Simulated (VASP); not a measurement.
Wanted: the native input for a VASP 6.6.1 run.

```yaml
Task: G0W0 quasiparticle levels
Functional: PBE
Potentials_or_basis: VASP PAW PBE potentials, release 64 (Mg_GW, O_GW)
Cutoff: 500 eV
k_mesh: 6 × 6 × 6
Occupations: gaussian, width 0.01 eV
Spin: no spin polarisation
Dipole_correction: no
GW_scheme: G0W0
GW_iterations: 1
Cutoff_of_the_response_function: 150
Frequency_points: 96
Empty_bands: 101
Further_INCAR_settings: ALGO = EVGW0; EDIFF = 1e-08; NBANDS = 105
```

MgO:

```
Mg O
1.0
     0.00000    2.28201    2.28201
     2.32765    0.00000    2.28201
     2.32765    2.28201    0.00000
Mg O
1 1
Direct
  0.00000 0.00000 0.00000
  0.25000 0.25000 0.25000
```

The input as run:

POSCAR

```
MgO
1.0
    0.0000000000      2.2820056627      2.2820056627
    2.3276457760      0.0000000000      2.2820056627
    2.3276457760      2.2820056627      0.0000000000
Mg O
1 1
Direct
    0.0000000000      0.0000000000      0.0000000000
    0.2500000000      0.2500000000      0.2500000000
```

INCAR.step1

```
SYSTEM = MgO
PREC = Accurate
ENCUT = 500
EDIFF = 1E-8
ISMEAR = 0
SIGMA = 0.01
LREAL = .False.
LASPH = .True.
NELM = 80
ALGO = Normal
LWAVE = .True.
LCHARG = .False.
GGA = PE
```

INCAR.step2

```
SYSTEM = MgO
PREC = Accurate
ENCUT = 500
EDIFF = 1E-8
ISMEAR = 0
SIGMA = 0.01
LREAL = .False.
LASPH = .True.
NELM = 1
ALGO = Exact
LWAVE = .True.
LCHARG = .False.
GGA = PE
NBANDS = 105
LOPTICS = .True.
ISTART = 1
```

INCAR.step3

```
SYSTEM = MgO
PREC = Accurate
ENCUT = 500
EDIFF = 1E-8
ISMEAR = 0
SIGMA = 0.01
LREAL = .False.
LASPH = .True.
ALGO = EVGW0
LWAVE = .False.
LCHARG = .False.
GGA = PE
NELMGW = 1
NBANDS = 105
ENCUTGW = 150.0
NOMEGA = 96
PRECFOCK = Fast
ISTART = 1
NBANDSGW = 12
OMEGAMAX = 20
```

KPOINTS

```
regular mesh
0
Gamma
  6 6 6
  0 0 0
```

Potentials or basis: VASP PAW PBE potentials, release 64 (Mg_GW, O_GW).

Run with:

```bash
$ cat potpaw_PBE.64/Mg_GW/POTCAR potpaw_PBE.64/O_GW/POTCAR > POTCAR
$ cp INCAR.step1 INCAR
$ mpirun -np 1 vasp_std > vasp.out
$ cp INCAR.step2 INCAR
$ mpirun -np 1 vasp_std > vasp.out
$ cp INCAR.step3 INCAR
$ mpirun -np 1 vasp_std > vasp.out
```

Results of the run:

```
Quasiparticle gap                                   : 5.67 eV
Least direct quasiparticle gap                      : 5.67 eV
Band gap of the starting levels on the mesh         : 3.52 eV
Least direct gap of the starting levels on the mesh : 3.52 eV
```

Caveat: the k points lie up to 0.39 Å⁻¹ apart; bands, screening cutoff and mesh are small and nothing is extrapolated, so the quasiparticle values aren't converged; the structure was generated, so it needn't be the stable form of MgO.

It took 13 min on 1 thread of AMD EPYC 7R13 Processor (Zen 3), with other jobs on the host, peak memory 0.51 GiB.
